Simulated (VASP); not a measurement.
The system is AlIn2Sb2As.

```
Al In Sb As
1.0
     4.91480    0.00000    0.00000
    -2.45740    4.25634    0.00000
     0.00000    0.00000    7.12805
Al In Sb As
1 2 2 1
Direct
  0.00000 0.00000 0.00000
  0.33333 0.66667 0.35753
  0.66667 0.33333 0.64247
  0.33333 0.66667 0.86855
  0.66667 0.33333 0.13145
  0.00000 0.00000 0.50000
```

The cell was generated, and may not be a known phase.

* Program: VASP 6.6.1
* Task: relaxation of cell and atoms
* Functional: PBE
* Potentials or basis: VASP PAW PBE potentials, release 64 (Al, In_d, Sb, As)
* Cutoff: 600 eV
* k mesh: 6 × 6 × 4
* Occupations: gaussian, width 0.1 eV
* Spin: no spin polarisation

At the start: pressure 0.3 GPa; volume 24.85 Å³/atom.

Question: How do energy, volume and symmetry change on relaxing?

Answer: Over 46 steps the energy falls by 106.7 meV/atom and the volume is 25.21 Å³/atom (+1.5 %); space group P-3m1 (No. 164, to 0.1 Å) before and after.

Step by step:
```csv
step,energy change (eV),largest force (eV/Å),pressure (GPa),volume (Å³)
1,0.0000,0.1237,0.33,149.11
3,-0.0100,0.1843,-0.81,152.38
5,-0.0192,0.1899,-0.93,152.63
7,-0.0548,0.2274,-1.26,153.53
9,-0.1617,0.7392,-1.09,153.77
11,-0.1796,0.8083,-0.75,152.73
13,-0.2746,0.6872,0.96,147.16
15,-0.2921,0.5922,2.25,143.84
17,-0.3785,0.2845,1.45,145.49
19,-0.4379,0.5504,0.32,148.57
21,-0.5102,0.4217,-1.07,152.79
23,-0.5362,0.2782,-0.94,152.74
25,-0.5829,0.2520,0.47,149.84
27,-0.5977,0.1254,0.00,151.47
29,-0.6005,0.0950,-0.25,151.99
31,-0.6008,0.2230,0.01,150.51
33,-0.6084,0.1116,0.11,150.59
35,-0.6117,0.1038,0.25,150.29
37,-0.6190,0.0333,-0.46,152.80
39,-0.6212,0.0346,-0.32,152.31
41,-0.6303,0.1077,-0.30,152.28
43,-0.6336,0.1252,-0.05,151.54
45,-0.6386,0.0649,0.14,150.91
46,-0.6403,0.0229,-0.01,151.29
```

Final structure:
```
CELL_PARAMETERS angstrom
5.37538 0.00000 0.00000
-2.68769 4.65521 0.00000
0.00000 0.00000 6.04575
ATOMIC_POSITIONS crystal
Al 0.00000 0.00000 0.00000
In 0.33333 0.66667 0.47936
In 0.66667 0.33333 0.52064
Sb 0.33333 0.66667 0.98462
Sb 0.66667 0.33333 0.01538
As 0.00000 0.00000 0.50000
```

Caveat: the highest band is partly filled, so the run has too few bands; a cell axis changed by over 15 % at a fixed basis, so the end point is rough.

Time and hardware: the PBE cell relaxation behind this (6 atoms in its input) took 31 min on one MPI rank of Intel Xeon 6975P-C (Granite Rapids). Command: `mpirun -np 1 vasp_std > vasp.out`. The host was shared, so the time is rough.
